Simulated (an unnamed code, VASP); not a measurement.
One calculation of InP, two programs

The input POSCAR:

```
InP
1.0
    0.0000000000      3.0719391402      3.0719391402
    3.0719391402      0.0000000000      3.0719391402
    3.0719391402      3.0719391402      0.0000000000
In P
1 1
Direct
    0.0000000000      0.0000000000      0.0000000000
    0.2500000000      0.2500000000      0.2500000000
```

The input INCAR.step1:

```
PREC = Accurate
ENCUT = 520
EDIFF = 1E-5
ISMEAR = -1
SIGMA = 0.02
LREAL = F
LASPH = T
NELM = 60
ALGO = Normal
ISIF = 2
LWAVE = T
NBANDS = 16
GGA = PE
```

File INCAR.step2:

```
PREC = Accurate
ENCUT = 520
EDIFF = 1E-6
ISMEAR = -1
SIGMA = 0.02
LREAL = F
LASPH = T
NELM = 60
ALGO = Normal
ISIF = 2
LWAVE = F
LCHARG = T
GGA = PE
LHFCALC = T
HFSCREEN = 0.2079
PRECFOCK = Normal
LELF = T
LVHAR = T
NBANDS = 16
ISTART = 1
```

KPOINTS

```
Automatic mesh
0
Gamma
  6 6 6
```

Input for the unnamed code:

```yaml
crystal:
  lattice:
    - [0.0, 3.0719391402, 3.0719391402]
    - [3.0719391402, 0.0, 3.0719391402]
    - [3.0719391402, 3.0719391402, 0.0]
  atoms:
    - { symbol: In, position: [0.0, 0.0, 0.0] }
    - { symbol: P, position: [0.25, 0.25, 0.25] }
kpoints:
  mp_grid: { grid: [6, 6, 6] }
  band_path:
    path:
      - [0.0, 0.0, 0.0]
      - [-0.5, -0.5, 0.0]
      - [-0.375, -0.375, 0.25]
      - [-0.375, 0.0, 0.375]
      - [0.0, 0.0, 0.5]
      - [-0.5, -0.25, 0.25]
    npoints: 1
hamiltonian:
  xc: hse06
scf:
  occupations: { method: fermi_dirac, width: 0.02 }
  n_extra_bands: 4
output:
  forces: true
  stress: true
  eigenvalues: true
```

Change from the starting cell: hydrostatic strain +4.0%.

Alike in both runs: task single point; functional HSE06; k mesh 6 × 6 × 6; occupations fermi-dirac, width 0.02 eV; no spin polarisation.

|  | VASP | unnamed code |
| --- | --- | --- |
| version | VASP 6.6.1 | unnamed code |
| potentials or method | VASP PAW PBE potentials, release 64 (In_d, P) | plane waves, PAW |
| plane-wave cutoff (eV) | 520 | 420 |
| valence electrons in the cell | 18 | 18 |

```csv
,VASP,unnamed code,unnamed code less VASP
pressure (GPa),-6.5,-6.4,+0.12
```

With one functional, cell and mesh, what is left measures potentials, basis and numerics. The unnamed code's warnings: stress exchange threshold loose, stress scf threshold loose.

How long it took:

- unnamed code: 24 s of wall time on 1 NVIDIA H100 GPU, with 2 threads of an AMD EPYC 7R13 (Zen 3).

Each time is that of a single run on a host shared with other jobs, which can slow it. A run may also have computed things that aren't shown. The unnamed code was a development build.
